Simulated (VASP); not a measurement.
# Sb in VASP: single point with PBE0

Aim: the single point of Sb with PBE0.

All numbers are computed with VASP 6.6.1; they aren't measurements. Logs are shortened: lines on timing, memory, paths and dates and some standing lists are left out, and cuts for length are marked.

### 1 The cell of the first run

The cell holds a sheet with vacuum, 2 atoms: a = 4.000 Å, b = 4.000 Å, c = 17.649 Å, α = 90.00°, β = 90.00°, γ = 120.00°.

### 2 Single point, PBE0

Input file POSCAR:

```
Sb
1.0
    3.9998854683      0.0000000000      0.0000000000
   -1.9999427341      3.4640024278      0.0000000000
    0.0000000000      0.0000000000     17.6486851154
Sb
2
Direct
    0.3333333333      0.6666666667      0.4532915596
    0.6666666667      0.3333333333      0.5467084404
```

Input file INCAR.step1:

```
SYSTEM = Sb
PREC = Accurate
ENCUT = 400
EDIFF = 1E-5
ISMEAR = 0
SIGMA = 0.03
LREAL = .False.
LASPH = .True.
NELM = 120
ALGO = Normal
ISIF = 2
LWAVE = .True.
LCHARG = .False.
LDIPOL = .True.
IDIPOL = 3
DIPOL = 0.5 0.5 0.500
GGA = PE
NBANDS = 12
GGA_COMPAT = .False.
NELMDL = -8
```

Input file INCAR.step2:

```
SYSTEM = Sb
PREC = Accurate
ENCUT = 400
EDIFF = 1E-6
ISMEAR = 0
SIGMA = 0.03
LREAL = .False.
LASPH = .True.
NELM = 120
ALGO = Normal
ISIF = 2
LWAVE = .False.
LCHARG = .False.
LDIPOL = .True.
IDIPOL = 3
DIPOL = 0.5 0.5 0.500
GGA = PE
LHFCALC = .True.
AEXX = 0.25
PRECFOCK = Normal
ISTART = 1
NBANDS = 12
GGA_COMPAT = .False.
```

Input file KPOINTS:

```
regular mesh
0
Gamma
  6 6 1
  0 0 0
```

Potentials or basis: VASP PAW PBE potentials, release 64 (Sb).

On the command line:

```
$ cat potpaw_PBE.64/Sb/POTCAR > POTCAR
$ cp INCAR.step1 INCAR
$ mpirun -np 1 vasp_std > vasp.out
$ cp INCAR.step2 INCAR
$ mpirun -np 1 vasp_std > vasp.out
```

OUTCAR:

```text
SYSTEM = Sb
   PREC = Accurate
   ENCUT = 400
   EDIFF = 1E-6
   ISMEAR = 0
   LREAL = .False.
   LASPH = .True.
   NELM = 120
   ISIF = 2
   GGA = PE
   LHFCALC = .True.
   AEXX = 0.25
   PRECFOCK = Normal
   ISTART = 1

 ion  position               nearest neighbor table
   1  0.333  0.667  0.453-   2 2.84   2 2.84   2 2.84
   2  0.667  0.333  0.547-   1 2.84   1 2.84   1 2.84

  LATTYP: Found a hexagonal cell.
 ALAT       =     3.9998854683
 C/A-ratio  =     4.4122976158

  Lattice vectors:

 A1 = (   3.9998854683,   0.0000000000,   0.0000000000)
 A2 = (  -1.9999427341,   3.4640024278,   0.0000000000)
 A3 = (   0.0000000000,   0.0000000000,  17.6486851154)

Analysis of symmetry for initial positions (statically):
=====================================================================
 Subroutine PRICEL returns:
 Original cell was already a primitive cell.

 Routine SETGRP: Setting up the symmetry group for a
 hexagonal supercell.

 Subroutine GETGRP returns: Found 12 space group operations
 (whereof 12 operations were pure point group operations)
 out of a pool of 24 trial point group operations.

The static configuration has the point symmetry D_3d.

Analysis of symmetry for dynamics (positions and initial velocities):
=====================================================================
 Subroutine PRICEL returns:
 Original cell was already a primitive cell.

 Routine SETGRP: Setting up the symmetry group for a
 hexagonal supercell.

 Subroutine GETGRP returns: Found 12 space group operations
 (whereof 12 operations were pure point group operations)
 out of a pool of 24 trial point group operations.

The dynamic configuration has the point symmetry D_3d.

 Subroutine INISYM returns: Found 12 space group operations
 (whereof 12 operations are pure point group operations),
 and found     1 'primitive' translations

----------------------------------------------------------------------------------------

                                     Primitive cell

  volume of cell :     244.5334

  direct lattice vectors                    reciprocal lattice vectors
     3.999885468  0.000000000  0.000000000     0.250007158  0.144341700  0.000000000
    -1.999942734  3.464002428  0.000000000     0.000000000  0.288683400  0.000000000
     0.000000000  0.000000000 17.648685115     0.000000000  0.000000000  0.056661445

  length of vectors
     3.999885468  3.999885468 17.648685115     0.288683400  0.288683400  0.056661445

  position of ions in fractional coordinates (direct lattice)
     0.333333333  0.666666667  0.453291560
     0.666666667  0.333333333  0.546708440

  ion indices of the primitive-cell ions
   primitive index   ion index
                 1           1
                 2           2

----------------------------------------------------------------------------------------

 KPOINTS: regular mesh

Automatic generation of k-mesh.
 Grid dimensions read from file:
 generate k-points for:    6    6    1

 Generating k-lattice:

  Cartesian coordinates                     Fractional coordinates (reciprocal lattice)
     0.041667860  0.024056950  0.000000000     0.166666667 -0.000000000  0.000000000
     0.000000000  0.048113900  0.000000000     0.000000000  0.166666667  0.000000000
     0.000000000  0.000000000  0.056661445     0.000000000  0.000000000  1.000000000

  Length of vectors
     0.048113900  0.048113900  0.056661445

  Shift w.r.t. Gamma in fractional coordinates (k-lattice)
     0.000000000  0.000000000  0.000000000

 Subroutine IBZKPT returns following result:
 ===========================================

 Found      7 irreducible k-points:

 Following reciprocal coordinates:
            Coordinates               Weight
  0.000000  0.000000  0.000000      1.000000
  0.166667  0.000000  0.000000      6.000000
  0.333333 -0.000000  0.000000      6.000000
  0.500000  0.000000  0.000000      3.000000
  0.166667  0.166667  0.000000      6.000000
  0.333333  0.166667  0.000000     12.000000
  0.333333  0.333333  0.000000      2.000000
   k-points           NKPTS =      7   k-points in BZ     NKDIM =     36   number of bands    NBANDS=     12
   number of dos      NEDOS =    301   number of ions     NIONS =      2
   total plane-waves  NPLWV =  94080
   dimension x,y,z NGX =    28 NGY =   28 NGZ =  120
   dimension x,y,z NGXF=    56 NGYF=   56 NGZF=  240
   ions per type =               2
   NGX,Y,Z   is equivalent  to a cutoff of  11.64, 11.64, 11.30 a.u.
   NGXF,Y,Z  is equivalent  to a cutoff of  23.28, 23.28, 22.61 a.u.
 SYSTEM =  Sb
   PREC   = accura    normal or accurate (medium, high low for compatibility)
   ISTART =      1    job   : 0-new  1-cont  2-samecut
   ICHARG =      0    charge: 1-file 2-atom 10-const
   ISPIN  =      1    spin polarized calculation?
   LNONCOLLINEAR =      F non collinear calculations
   LSORBIT =      F    spin-orbit coupling
   LASPH  =      T    aspherical Exc in radial PAW
   ENCUT  =  400.0 eV  29.40 Ry    5.42 a.u.   6.52  6.52 28.78*2*pi/ulx,y,z
   NELM   =    120;   NELMIN=  2; NELMDL=  0     # of ELM steps
   EDIFF  = 0.1E-05   stopping-criterion for ELM
   LREAL  =      F    real-space projection
   EDIFFG = 0.1E-04   stopping-criterion for IOM
   NSW    =      0    number of steps for IOM
   IBRION =     -1    ionic relax: 0-MD 1-quasi-New 2-CG
   NFREE  =      0    steps in history (QN), initial steepest desc. (CG)
   ISIF   =      2    stress and relaxation
   ISYM   =      3    0-nonsym 1-usesym 2-fastsym
   POTIM  = 0.5000    time-step for ionic-motion
   TEBEG  =    0.0;   TEEND  =   0.0 temperature during run
   PSTRESS=    0.0 pullay stress
   NELECT =      10.0000    total number of electrons
   NUPDOWN=      -1.0000    fix difference up-down
   EMIN   =  10.00;   EMAX   =-10.00  energy-range for DOS
   EFERMI =   0.00;   METHOD = LEGACY
   ISMEAR =     0;   SIGMA  =   0.03  broadening in eV -4-tet -1-fermi 0-gaus
   EFERMI_NEDOS =   21; number of points for ismear=-14 and -15
   IALGO  =     38    algorithm
   IMIX   =      1    mixing-type and parameters
     AMIX     =   0.40;   BMIX     =  1.00
     AMIX_MAG =   1.60;   BMIX_MAG =  1.00
  volume/ion in A,a.u.               =     122.27       825.10
  Fermi-wavevector in a.u.,A,eV,Ry     =   0.564021  1.065846  4.328285  0.318120
  Thomas-Fermi vector in A             =   1.601407
   LORBIT       =      0    0 simple, 1 ext, 2 COOP (PROOUT), +10 PAW based schemes
   GGA     = PE    functional components
   LHFCALC =     T    Hartree Fock is set to
   PRECFOCK=normal    Normal, Fast or Accurate (Low or Medium for compatibility)
   ENCUT4O =  -1.0   cutoff for four orbital integrals eV
   NKREDX  =     1    reduce k-point grid by
   NKREDY  =     1    reduce k-point grid by
   NKREDZ  =     1    reduce k-point grid by
   AEXX    =    0.2500 exact exchange contribution
   HFSCREEN=    0.0000 screening length (either q_TF or 0.3 A-1)
   HFSCREENC=   0.0000 screening length for correlation (either q_TF or 0.3 A-1)
   ENCUTFOCK=  -1.0 apply spherical cutoff to Coloumb kernel
   IVDW    =     0    specifies the selected vdW correction
   LEPSILON=     F    determine dielectric tensor
   LRPA    =     F    only Hartree local field effects (RPA)
 non-spin polarized calculation
 Gauss-broadening in eV      SIGMA  =   0.03
  energy-cutoff  :      400.00
  volume of cell :      244.53
 maximum number of plane-waves:      4509
 NGX is ok and might be reduce to    28

 number of electron       9.9999999 magnetization

 dipolmoment           0.000000      0.000000     -0.000000 electrons x Angstroem

 Free energy of the ion-electron system (eV)
  ---------------------------------------------------
  ext. energy  EPLUGINS =         0.00000000
  ---------------------------------------------------
  free energy    TOTEN  =       -11.15602129 eV

  energy without entropy =      -11.15602129  energy(sigma->0) =      -11.15602129

 E-fermi :  -2.3297     XC(G=0):  -2.4022

 val. band max:       -2.5331321947   @ k =   0.0000   0.0000   0.0000
 cond. band min:      -0.2870654195   @ k =   0.3333  -0.0000   0.0000
 fundamental gap:      2.2460667751
 Fermi energy:        -2.3296832962

 k-point     1 :       0.0000    0.0000    0.0000
  band No.  band energies     occupation
      1     -15.6284      2.00000
      2      -9.7964      2.00000
      3      -3.6222      2.00000
      4      -2.5331      2.00000
      5      -2.5331      2.00000
      6       0.5630      0.00000
      7       1.6342      0.00000
      8       1.6342      0.00000
      9       2.6986      0.00000
     10       2.7398      0.00000
     11       3.9059      0.00000
     12       4.6192      0.00000

 k-point     2 :       0.1667    0.0000    0.0000
  band No.  band energies     occupation
      1     -15.2745      2.00000
      2      -9.7321      2.00000
      3      -4.7195      2.00000
      4      -3.4612      2.00000
      5      -3.2109      2.00000
      6       0.4468      0.00000
      7       2.2198      0.00000
      8       2.2425      0.00000
      9       3.0486      0.00000
     10       3.2429      0.00000
     11       4.2053      0.00000
     12       4.9355      0.00000

 k-point     3 :       0.3333   -0.0000    0.0000
  band No.  band energies     occupation
      1     -14.2672      2.00000
      2     -10.2672      2.00000
      3      -6.3615      2.00000
      4      -4.1182      2.00000
      5      -3.7075      2.00000
      6      -0.2871      0.00000
      7       1.7435      0.00000
      8       2.5002      0.00000
      9       3.8614      0.00000
     10       3.9865      0.00000
     11       4.5877      0.00000
     12       5.5980      0.00000
[... 31 lines left out ...]
 k-point     6 :       0.3333    0.1667    0.0000
  band No.  band energies     occupation
      1     -13.3744      2.00000
      2     -11.0902      2.00000
      3      -6.2934      2.00000
      4      -5.4472      2.00000
      5      -4.1064      2.00000
      6       0.5274      0.00000
      7       1.4497      0.00000
      8       2.3085      0.00000
      9       4.3044      0.00000
     10       4.9276      0.00000
     11       5.2744      0.00000
     12       6.2332      0.00000

 k-point     7 :       0.3333    0.3333    0.0000
  band No.  band energies     occupation
      1     -12.1756      2.00000
      2     -12.1756      2.00000
      3      -6.9346      2.00000
      4      -4.8516      2.00000
      5      -4.8516      2.00000
      6      -0.1829      0.00000
      7       2.3531      0.00000
      8       2.3531      0.00000
      9       5.2421      0.00000
     10       6.3116      0.00000
     11       6.3116      0.00000
     12       6.8396      0.00000

------------------------ aborting loop because EDIFF is reached ----------------------------------------

 vacuum level on the upper side and lower side of the slab       (xc-potential included)        -0.006        -0.006

  FORCE on cell =-STRESS in cart. coord.  units (eV):
  Direction    XX          YY          ZZ          XY          YZ          ZX
  --------------------------------------------------------------------------------------
  -------------------------------------------------------------------------------------
  Total        0.4313393      0.4313393     -0.4813480      0.0000000      0.0000000      0.0000000
  in kB        2.8261256      2.8261256     -3.1537822      0.0000000      0.0000000      0.0000000
  external PRESSURE =       0.8328230 kB  Pullay stress =       0.0000000 kB

 VOLUME and BASIS-vectors are now :
 -----------------------------------------------------------------------------
  energy-cutoff  :      400.00
  volume of cell :      244.53
      direct lattice vectors                 reciprocal lattice vectors
     3.999885468  0.000000000  0.000000000     0.250007158  0.144341700  0.000000000
    -1.999942734  3.464002428  0.000000000     0.000000000  0.288683400  0.000000000
     0.000000000  0.000000000 17.648685115     0.000000000  0.000000000  0.056661445

 POSITION                                       TOTAL-FORCE (eV/Angst)
 -----------------------------------------------------------------------------------
     -0.00000      2.30933      8.00000        -0.000000     -0.000000      0.279362
      1.99994      1.15467      9.64869         0.000000      0.000000     -0.279362
 -----------------------------------------------------------------------------------
    total drift:                                0.000000      0.000000     -0.000000

  FREE ENERGIE OF THE ION-ELECTRON SYSTEM (eV)
  ---------------------------------------------------
  free  energy   TOTEN  =       -11.1560212930 eV

  energy  without entropy=      -11.1560212930  energy(sigma->0) =      -11.15602129

 vacuum level on the upper side and lower side of the slab         2.805         2.805
```

Run time: 6.7 min. Hardware: 1 thread of Intel Xeon 8481C, shared host; peak memory 0.3 GiB.

Results:

- Free energy: -11.1560 eV
- Largest force: 0.279 eV/Å
- Band gap on the k mesh: 2.25 eV (least direct gap 3.10 eV)

Forces in eV/Å, atoms in the order of the input:
```
Sb   0.000  0.000  0.279
Sb   0.000  0.000 -0.279
```

Caveat: the PAW data sets were made with another functional, which shifts forces and pressure a little; spin-orbit coupling is left out, which moves the levels of the heavy elements.
